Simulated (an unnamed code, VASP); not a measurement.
# Two plane-wave programs on BN

```
CELL_PARAMETERS angstrom
0.02088 1.78394 1.78394
1.78394 0.02088 1.78394
1.78394 1.78394 0.02088
ATOMIC_POSITIONS crystal
B 0.00022 0.00022 0.00022
N 0.24978 0.24978 0.24978
```

Change from the starting cell: strained cell.

Alike in both runs: task relaxation of the atoms; functional LDA; k mesh 9 × 9 × 9; occupations gaussian, width 0.02 eV; no spin polarisation.

```csv
,VASP,unnamed code
version,VASP 6.6.1,unnamed code
potentials or method,"VASP PAW LDA potentials, release 64 (B, N), cutoff 520 eV","scalar-relativistic, plane waves, PAW"
valence electrons in the cell,8,8
```

```tsv
	VASP	unnamed code	unnamed code less VASP
gap on the k mesh at the Fermi level, each at its own relaxed structure (eV)	4.52	4.53	+0.012
```

LDA's correlation is that of Perdew and Zunger in VASP and of Perdew and Wang (1992) in the unnamed code. The unnamed code's warnings: stress scf threshold loose.

Run times:

- unnamed code: 0.51 s of wall time on 4 threads of an Intel Xeon 6975P-C (Granite Rapids), started by `dft run input.yaml --threads 4 --pin off --max-ram 10240MiB --backend cpu --events-out ev --progress --plain --runs-dir out`.

Each run was timed once on a host shared with other jobs, which can slow it. The unnamed code's time covers its whole relaxation, of 2 steps. The unnamed code was a development build. These times show the scale of the cost.
